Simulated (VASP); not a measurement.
A run of VASP 6.6.1:

POSCAR

```
Sr2TeO
1.0
    4.3563053198      0.0000000000      0.0000000000
    0.0000000000      4.3563053198      0.0000000000
    0.0000000000      0.0000000000      6.1723914874
O Sr Te
1 2 1
Direct
    0.0000000000      0.0000000000      0.0000000000
    0.0000000000      0.0000000000      0.5000000000
    0.5000000000      0.5000000000      0.0000000000
    0.5000000000      0.5000000000      0.5000000000
```

File INCAR.step1:

```
SYSTEM = Sr2TeO
PREC = Accurate
ENCUT = 520
EDIFF = 1E-5
ISMEAR = 0
SIGMA = 0.01
LREAL = .False.
LASPH = .True.
NELM = 120
ALGO = Normal
ISIF = 2
LWAVE = .True.
LCHARG = .False.
NBANDS = 24
GGA = PE
GGA_COMPAT = .False.
```

The input INCAR.step2:

```
SYSTEM = Sr2TeO
PREC = Accurate
ENCUT = 520
EDIFF = 1E-6
ISMEAR = 0
SIGMA = 0.01
LREAL = .False.
LASPH = .True.
NELM = 120
ALGO = Normal
ISIF = 2
LWAVE = .False.
LCHARG = .False.
GGA = PE
LHFCALC = .True.
AEXX = 0.05
HFSCREEN = 0.5
PRECFOCK = Normal
NBANDS = 24
ISTART = 1
GGA_COMPAT = .False.
```

Contents of KPOINTS:

```
Automatic mesh
0
Gamma
  4 4 2
  0 0 0
```

Potentials or basis: VASP PAW PBE potentials, release 64 (O, Sr_sv, Te).

Command:

```console
$ cat potpaw_PBE.64/O/POTCAR potpaw_PBE.64/Sr_sv/POTCAR potpaw_PBE.64/Te/POTCAR > POTCAR
$ cp INCAR.step1 INCAR
$ mpirun -np 1 vasp_std > vasp.out
$ cp INCAR.step2 INCAR
$ mpirun -np 1 vasp_std > vasp.out
```

Hardware: 1 thread of AMD EPYC 7R13 Processor (Zen 3), on a shared host.

Q: How long does it take, and how much memory?

A: Run time: 25 min on 1 thread of AMD EPYC 7R13 Processor (Zen 3) (shared host), peak memory 0.34 GiB. Counts: k points 12.
